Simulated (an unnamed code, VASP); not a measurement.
Sn: VASP beside the unnamed code

The input INCAR:

```
SYSTEM = Sn
  PREC = Accurate
  ENCUT = 520
  EDIFF = 1E-6
  ISMEAR = 0
  SIGMA = 0.15
  LREAL = .False.
  LASPH = .True.
  NELM = 100
  ALGO = Fast
  ISIF = 2
  LWAVE = .False.
  LCHARG = .False.
  GGA = PS
  NBANDS = 13
```

File KPOINTS:

```
regular mesh
0
Gamma
  20 20 20
  0 0 0
```

Contents of POSCAR:

```
Sn
1.0
   -1.7265390000      1.7755470000      2.2214249000
    1.7265390000     -1.7755470000      2.2214249000
    1.7265390000      1.7755470000     -2.2214249000
Sn
1
Direct
    0.0000000000      0.0000000000      0.0000000000
```

Input for the unnamed code:

```yaml
crystal:
  lattice:
    - [-1.726539, 1.775547, 2.2214249]
    - [1.726539, -1.775547, 2.2214249]
    - [1.726539, 1.775547, -2.2214249]
  atoms:
    - { symbol: Sn, position: [0.0, 0.0, 0.0] }
basis:
  ecutwfc: 420
kpoints:
  mp_grid: { grid: [20, 20, 20] }
hamiltonian:
  xc: pbesol
scf:
  occupations: { method: gaussian, width: 0.15 }
output:
  forces: true
  stress: true
  eigenvalues: true
  write_density: true
  write_potential: true
  elf: true
  volumetric_format: npy
```

Change from the starting cell: strain +0.000 along x and y, -0.050 along z, atoms carried along.

Alike in both runs: task single point; functional PBEsol; k mesh 20 × 20 × 20; occupations gaussian, width 0.15 eV; no spin polarisation.

```csv
,VASP,unnamed code
version,VASP 6.6.1,unnamed code
potentials or method,"VASP PAW PBE potentials, release 64 (Sn_d)","scalar-relativistic, plane waves, PAW"
plane-wave cutoff (eV),520,420
valence electrons in the cell,14,14
```

|  | VASP | unnamed code | unnamed code less VASP |
| --- | --- | --- | --- |
| gap on the k mesh at the Fermi level (eV) | none | none | - |
| pressure (GPa) | -1.5 | -1.5 | +0.02 |
| traceless stress, the component that is largest in VASP (GPa) | 0.33 | 0.33 | +0.001 |

VASP's potentials were made for PBE, not for PBEsol. A gap of «none» marks a metal or a gap that the smearing closes.

How long it took:

|  | VASP | unnamed code |
| --- | --- | --- |
| wall time | not given | 27 s |
| run on | 1 core | 1 thread |
| processor | Intel Xeon 6975P-C (Granite Rapids) | Arm Neoverse V1 |
| launch command | `mpirun -np 1 vasp_std > vasp.out` | `dft run input.yaml --threads 1 --pin off --max-ram 2560MiB --backend cpu --events-out ev --progress --plain --runs-dir out` |

Each run was timed once on a host shared with other jobs, which can slow it. A run may also have computed things that aren't shown. The unnamed code was a development build.
